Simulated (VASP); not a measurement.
Wanted: the native input for a VASP 6.6.1 run.

- Task: relaxation of cell and atoms
- Functional: PBE
- Potentials or basis: VASP PAW PBE potentials, release 64 (Al)
- Cutoff: 500 eV
- k mesh: 13 × 13 × 13
- Occupations: fermi-dirac, width 0.1 eV
- Spin: no spin polarisation
- Dipole correction: no
- Further INCAR settings: ALGO = Normal; EDIFF = 1e-07; IBRION = 2; EDIFFG = -0.01; NSW = 80; ISIF = 3

The structure of Al lies in POSCAR:

```
Al
1.0
    0.0000000000      2.0247900000      2.0247900000
    2.0247900000      0.0000000000      2.0247900000
    2.0247900000      2.0247900000      0.0000000000
Al
1
Direct
    0.0000000000      0.0000000000      0.0000000000
```

The input as run:

INCAR

```
SYSTEM = Al
PREC = Accurate ; ENCUT = 500
EDIFF = 1E-7 ; ISMEAR = -1
SIGMA = 0.1 ; LREAL = .False.
LASPH = .True. ; NELM = 120
ALGO = Normal ; ISIF = 3
LWAVE = .False. ; LCHARG = .False.
GGA = PE ; IBRION = 2
NSW = 80 ; EDIFFG = -0.01
GGA_COMPAT = .False. ; NELMIN = 4
```

KPOINTS

```
regular mesh
0
Gamma
  13 13 13
  0 0 0
```

Potentials or basis: VASP PAW PBE potentials, release 64 (Al).

The run is started by

```console
$ cat potpaw_PBE.64/Al/POTCAR > POTCAR
$ mpirun -np 1 vasp_std > vasp.out
```

It gave:

```json
{
 "Relaxed volume": "16.45 Å³/atom",
 "Relaxed cell": "a = 2.855 Å, b = 2.855 Å, c = 2.855 Å, α = 60.00°, β = 60.00°, γ = 60.00°",
 "Space group after relaxing (to 0.1 Å)": "Fm-3m (No. 225)",
 "Energy gained by relaxing": "0.2 meV/atom",
 "Ionic steps": "2",
 "Pressure after relaxing": "0.1 GPa",
 "Band gap on the k mesh": "zero (an odd number of electrons rules out a gap without spin polarisation)"
}
```

It took 5.5 s on 1 thread of Intel Xeon 8481C, with other jobs on the host, peak memory 0.13 GiB.
